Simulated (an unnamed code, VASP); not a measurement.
## Two plane-wave programs on Tl2Zn

```
CELL_PARAMETERS angstrom
0.00000 3.51192 3.51192
3.51192 0.00000 3.51192
3.51192 3.51192 0.00000
ATOMIC_POSITIONS crystal
Zn 0.00000 0.00000 0.00000
Tl 0.25000 0.25000 0.25000
Tl 0.75000 0.75000 0.75000
```

Change from the starting cell: species swapped into the Na2Te type (Fm-3m, No. 225).

Alike in both runs: functional PBE; k mesh 5 × 5 × 5; occupations gaussian, width 0.2 eV; no spin polarisation.

The unnamed code relaxed the structure, and its values are those at the end. VASP's run is a single point on that final structure, the one shown.

|  | VASP | unnamed code |
| --- | --- | --- |
| version | VASP 6.6.1 | unnamed code |
| potentials or method | VASP PAW PBE potentials, release 64 (Zn, Tl_d) | scalar-relativistic, plane waves, PAW |
| plane-wave cutoff (eV) | 500 | 420 |
| valence electrons in the cell | 38 | 38 |

```csv
,VASP,unnamed code,unnamed code less VASP
gap on the k mesh at the Fermi level (eV),none,none,-
pressure (GPa),-0.1,0.0,+0.02
```

A gap of «none» marks a metal or a gap that the smearing closes.

Neither program's run includes spin-orbit coupling.

How long it took:

- unnamed code: 4.5 s of wall time on 1 thread of an Intel Xeon 6975P-C (Granite Rapids), started by `dft run input.yaml --threads 1 --pin off --max-ram 2560MiB --backend cpu --events-out ev --progress --plain --runs-dir out`.

Each run was timed once on a host shared with other jobs, which can slow it. The unnamed code's time covers its whole relaxation, of 5 steps. The unnamed code was a development build. These times show the scale of the cost.
